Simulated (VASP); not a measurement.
Wanted: the native input for a VASP 6.6.1 run.

| Quantity | Value |
| --- | --- |
| Task | single point |
| Functional | r2SCAN |
| Potentials or basis | VASP PAW PBE potentials, release 64 (Mn_pv, S) |
| Cutoff | 520 eV |
| k mesh | 9 × 9 × 9 |
| Occupations | fermi-dirac, width 0.05 eV |
| Spin | collinear spin, ferromagnetic start |
| Starting moments | [4.0, 0.0] μB |
| Dipole correction | no |
| Further INCAR settings | ALGO = Normal; EDIFF = 1e-06; NBANDS = 20 |

Crystal: MnS.

```xyz
2
Lattice="0.0000 2.8237 2.8237 2.8237 0.0000 2.8237 2.8237 2.8237 0.0000" Properties=species:S:1:pos:R:3 pbc="T T T"
Mn    0.0000    0.0000    0.0000
S     4.2355    4.2355    4.2355
```

One way to write it, as run:

POSCAR

```
MnS
1.0
    0.0000000000      2.8236946582      2.8236946582
    2.8236946582      0.0000000000      2.8236946582
    2.8236946582      2.8236946582      0.0000000000
Mn S
1 1
Direct
    0.0000000000      0.0000000000      0.0000000000
    0.7500000000      0.7500000000      0.7500000000
```

INCAR.step1

```
PREC     = Accurate       # precision mode
ENCUT    = 520            # plane-wave cutoff, eV
ISMEAR   = -1             # smearing method
SIGMA    = 0.05           # smearing width, eV
LREAL    = F              # projectors in reciprocal space
LASPH    = T              # aspherical terms in the spheres
NELM     = 150            # most SCF steps
ISPIN    = 2              # spin polarisation
MAGMOM   = 4 0            # initial moments
LMAXMIX  = 4              # l up to which the mixer works
NBANDS   = 20             # bands
GGA      = PE             # functional
ALGO     = Normal         # electronic algorithm
EDIFF    = 1E-4           # SCF threshold, eV
LWAVE    = T              # write WAVECAR
LCHARG   = F              # write CHGCAR
```

INCAR.step2

```
PREC     = Accurate       # precision mode
ENCUT    = 520            # plane-wave cutoff, eV
EDIFF    = 1E-6           # SCF threshold, eV
ISMEAR   = -1             # smearing method
SIGMA    = 0.05           # smearing width, eV
LREAL    = F              # projectors in reciprocal space
LASPH    = T              # aspherical terms in the spheres
NELM     = 150            # most SCF steps
ALGO     = Normal         # electronic algorithm
ISIF     = 2              # what is computed and relaxed
LWAVE    = F              # write WAVECAR
LCHARG   = F              # write CHGCAR
ISPIN    = 2              # spin polarisation
MAGMOM   = 4 0            # initial moments
LORBIT   = 11             # projections on sites
LMAXMIX  = 4              # l up to which the mixer works
METAGGA  = R2SCAN         # meta-GGA
LMIXTAU  = T            
NBANDS   = 20             # bands
ISTART   = 1
```

KPOINTS

```
Automatic mesh
0
Gamma
  9 9 9
```

Potentials or basis: VASP PAW PBE potentials, release 64 (Mn_pv, S).

Launch:

```bash
$ cat potpaw_PBE.64/Mn_pv/POTCAR potpaw_PBE.64/S/POTCAR > POTCAR
$ cp INCAR.step1 INCAR
$ mpirun -np 1 vasp_std > vasp.out
$ cp INCAR.step2 INCAR
$ mpirun -np 1 vasp_std > vasp.out
```

It gave:

| Property | Result |
| --- | --- |
| Pressure | 0.0 GPa |
| Band gap on the k mesh | 0.76 eV (least direct gap 1.23 eV) |
| Net moment | 5.00 μB per cell |
| Site moments | Mn +4.48; S +0.07 μB |
| Valence electrons inside the program's atomic spheres | Mn 11.34; S 3.79 |

Caveat: the PAW data sets were made with another functional, which shifts forces and pressure a little; an odd mesh through Γ misses points on the zone boundary, where band edges can lie; a cell with one magnetic atom can't hold antiferromagnetic order, which such compounds often take.

Run time: 110 s on 1 thread of Intel(R) Xeon(R) 6975P-C (Granite Rapids) (shared host), peak memory 0.22 GiB.
